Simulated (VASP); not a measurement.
Wanted: the native input for a VASP 6.6.1 run.

| Quantity | Value |
| --- | --- |
| Task | single point |
| Functional | PBEsol |
| Dispersion | D4 |
| Potentials or basis | VASP PAW PBE potentials, release 64 (Te, Mo_sv, B, As) |
| Cutoff | 420 eV |
| k mesh | 12 × 12 × 1 |
| Occupations | gaussian, width 0.04 eV |
| Spin | no spin polarisation |
| Dipole correction | yes |
| Further INCAR settings | ALGO = Normal; EDIFF = 1e-06; NBANDS = 25; NELMDL = -8 |

The structure of BTe2MoAs (an interface model) lies in POSCAR:

```
BTe2MoAs
1.0
    3.4092511634      0.0000000000      0.0000000000
   -1.7046255817      2.9524981153      0.0000000000
    0.0000000000      0.0000000000     21.8200000000
Te Mo B As
2 1 1 1
Direct
    0.6666666667      0.3333333333      0.3403601249
    0.6666666667      0.3333333333      0.5083784468
    0.3333333333      0.6666666667      0.4241940269
    0.0000000000      0.0000000000      0.6598246484
    0.3333333333      0.6666666667      0.6598183718
```

The input as run:

INCAR

```
SYSTEM = BTe2MoAs
PREC = Accurate
ENCUT = 420
EDIFF = 1E-6
ISMEAR = 0
SIGMA = 0.04
LREAL = .FALSE.
LASPH = .TRUE.
NELM = 120
ALGO = Normal
ISIF = 2
LWAVE = .FALSE.
LCHARG = .FALSE.
LDIPOL = .TRUE.
IDIPOL = 3
DIPOL = 0.5 0.5 0.519
GGA = PS
IVDW = 13
NBANDS = 25
GGA_COMPAT = .FALSE.
NELMDL = -8
```

KPOINTS

```
regular mesh
0
G
  12 12 1
  0 0 0
```

Potentials or basis: VASP PAW PBE potentials, release 64 (Te, Mo_sv, B, As).

Command:

```sh
$ cat potpaw_PBE.64/Te/POTCAR potpaw_PBE.64/Mo_sv/POTCAR potpaw_PBE.64/B/POTCAR potpaw_PBE.64/As/POTCAR > POTCAR
$ mpirun -np 1 vasp_std > vasp.out
```

It gave:

```
Largest force              : 0.029 eV/Å
Band gap on the k mesh     : 0.43 eV (least direct gap 0.57 eV)
Dispersion energy per atom : -0.218 eV
```

Caveat: the PAW data sets were made with another functional, which shifts forces and pressure a little; spin-orbit coupling is left out, which moves the levels of the heavy elements.

Run time: 100 s on 1 thread of Intel Xeon 8481C, with other jobs on the host, peak memory 0.33 GiB.
